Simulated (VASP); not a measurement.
ScAl3N4: single point with PBEsol

The system is ScAl3N4.

```xyz
8
Lattice="-3.2093 0.0000 0.0000 0.0000 5.6061 -0.0023 1.6047 -2.8010 -5.0353" Properties=species:S:1:pos:R:3 pbc="T T T"
Sc    0.0000    1.8531   -0.0605
Al   -1.6047    4.6888   -0.0025
Al   -1.6047    0.9153   -2.5576
Al    0.0000    3.7620   -2.4820
N    -1.6047   -0.9487   -3.0253
N     0.0000    1.8908   -3.0778
N    -1.6047    0.8180   -0.6779
N     0.0000    3.8442   -0.5733
```

```json
{
 "Program": "VASP 6.6.1",
 "Task": "single point",
 "Functional": "PBEsol",
 "Potentials or basis": "VASP PAW PBE potentials, release 64 (Sc_sv, Al, N)",
 "Cutoff": "520 eV",
 "k mesh": "6 × 6 × 6",
 "Occupations": "gaussian, width 0.1 eV",
 "Spin": "no spin polarisation",
 "Dipole correction": "no",
 "Further INCAR settings": "ALGO = Normal; EDIFF = 1e-07; NBANDS = 30"
}
```

```json
{
  "Pressure": "0.2 GPa",
  "Largest force": "0.068 eV/Å",
  "Band gap on the k mesh": "3.63 eV (least direct gap 3.74 eV)"
}
```

Forces on the atoms (eV/Å):
```
Sc   0.000 -0.003 -0.008
Al   0.000  0.009  0.011
Al   0.000  0.015  0.003
Al   0.000 -0.010  0.006
N    0.000  0.002  0.045
N    0.000 -0.007 -0.008
N    0.000 -0.060 -0.033
N    0.000  0.054 -0.017
```

Stress tensor (GPa, compression positive):
```
0.17 0.00 0.00
0.00 0.18 0.01
0.00 0.01 0.33
```

Levels at points of the mesh, in eV from the valence-band top:
```
           k point  band 17  band 18  band 19  band 20  band 21  band 22  band 23  band 24
(0.00, 0.00, 0.00)    -0.63    -0.55    -0.44    -0.11     3.63     4.47     4.80     5.09
(0.50, 0.00, 0.00)    -1.32    -0.92    -0.38    -0.24     4.35     4.63     5.06     5.99
(0.00, 0.50, 0.00)    -0.77    -0.64    -0.37    -0.28     4.53     5.42     5.65     5.77
(0.50, 0.50, 0.00)    -1.49    -0.97    -0.26    -0.01     4.17     4.44     4.91     5.22
(0.00, 0.00, 0.50)    -0.82    -0.72    -0.51    -0.39     4.37     4.62     5.48     5.59
(0.00, 0.50, 0.50)    -1.06    -0.89    -0.15    -0.05     4.69     5.16     5.58     5.73
```

It took 3.2 min on 1 thread of Intel(R) Xeon(R) Platinum 8559C (Emerald Rapids), with other jobs on the host, peak memory 0.31 GiB.

Caveat: the PAW data sets were made with another functional, which shifts forces and pressure a little. A k mesh can miss the band edges.
